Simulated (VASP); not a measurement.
A run of VASP 6.6.1:

POSCAR

```
Si8C7
1.0
    8.7200000000      0.0000000000      0.0000000000
    0.0000000000      4.3600000000      0.0000000000
    0.0000000000      0.0000000000      4.3600000000
Si C
8 7
Direct
    0.1334900000      0.0703630000      0.2298910000
    0.1358430000      0.5591940000      0.7255050000
    0.3869520000      0.0656280000      0.7270240000
    0.3900460000      0.5683580000      0.2366300000
    0.6393850000      0.0684070000      0.2260470000
    0.6343940000      0.5681350000      0.7408960000
    0.8865520000      0.0749280000      0.7385640000
    0.8832830000      0.5760890000      0.2254950000
    0.2579200000      0.3287900000      0.4728020000
    0.2561340000      0.8120290000      0.9840760000
    0.5078200000      0.3240710000      0.9882030000
    0.5162360000      0.8107620000      0.4725500000
    0.7692070000      0.3292740000      0.4711450000
    0.0087790000      0.3123630000      0.9846510000
    0.0145900000      0.8156340000      0.4840440000
```

INCAR.step1

```
SYSTEM = Si8C7
ALGO = Normal ; EDIFF = 1E-5
ENCUT = 520 ; GGA = PE
GGA_COMPAT = .FALSE. ; ISIF = 2
ISMEAR = 0 ; LASPH = .TRUE.
LCHARG = .FALSE. ; LREAL = .FALSE.
LWAVE = .TRUE. ; NBANDS = 43
NELM = 120 ; PREC = Accurate
SIGMA = 0.01
```

INCAR.step2

```
SYSTEM = Si8C7
ALGO = Normal ; EDIFF = 1E-6
ENCUT = 520 ; GGA = PE
GGA_COMPAT = .FALSE. ; HFSCREEN = 0.2079
ISIF = 2 ; ISMEAR = 0
ISTART = 1 ; LASPH = .TRUE.
LCHARG = .FALSE. ; LHFCALC = .TRUE.
LREAL = .FALSE. ; LWAVE = .FALSE.
NBANDS = 43 ; NELM = 120
PREC = Accurate ; PRECFOCK = Fast
SIGMA = 0.01
```

File KPOINTS:

```
k-points
0
G
  1 1 1
  0 0 0
```

Potentials or basis: VASP PAW PBE potentials, release 64 (Si, C).

Run with:

```bash
$ cat potpaw_PBE.64/Si/POTCAR potpaw_PBE.64/C/POTCAR > POTCAR
$ cp INCAR.step1 INCAR
$ mpirun -np 1 vasp_gam > vasp.out
$ cp INCAR.step2 INCAR
$ mpirun -np 1 vasp_gam > vasp.out
```

Hardware: 1 thread of Intel Xeon 8259CL, with other jobs on the host.

Problem. Estimate the wall time of this run.

Solution. It took 4.7 min on 1 thread of Intel Xeon 8259CL, with other jobs on the host, peak memory 0.34 GiB. Counts: k points 1.
